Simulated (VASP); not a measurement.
**AlN: single point with PBEsol**

Crystal: AlN.

```xyz
2
Lattice="0.0000 1.9431 1.9431 1.9431 0.0000 1.9431 1.9431 1.9431 0.0000" Properties=species:S:1:pos:R:3 pbc="T T T"
Al    1.9431    1.9431    1.9431
N     0.0000    0.0000    0.0000
```

| Item | Value |
| --- | --- |
| Program | VASP 6.6.1 |
| Task | single point |
| Functional | PBEsol |
| Potentials or basis | VASP PAW PBE potentials, release 64 (Al, N) |
| Cutoff | 600 eV |
| k mesh | 16 × 16 × 16 |
| Occupations | gaussian, width 0.02 eV |
| Spin | no spin polarisation |
| Dipole correction | no |
| Further INCAR settings | ALGO = Normal; EDIFF = 1e-06; NBANDS = 11 |

| Item | Value |
| --- | --- |
| Pressure | 39.9 GPa |
| Band gap on the k mesh | 4.90 eV (least direct gap 7.48 eV) |

Levels at points of the mesh, in eV from the valence-band top:
```
           k point  band 1  band 2  band 3  band 4  band 5  band 6  band 7  band 8
(0.00, 0.00, 0.00)  -18.69    0.00    0.00    0.00    7.48   12.39   12.39   12.39
(0.50, 0.00, 0.00)  -14.89   -9.17   -1.33   -1.33    6.81   11.89   11.89   15.01
(0.50, 0.50, 0.00)  -13.72   -8.28   -3.14   -3.14    4.90    5.75   15.47   19.11
```

Run time: 9.9 s on 1 thread of Intel Xeon 8259CL, with other jobs on the host, peak memory 0.15 GiB.

Caveat: the cell stands under pressure; the PAW data sets were made with another functional, which shifts forces and pressure a little. A k mesh can miss the band edges.
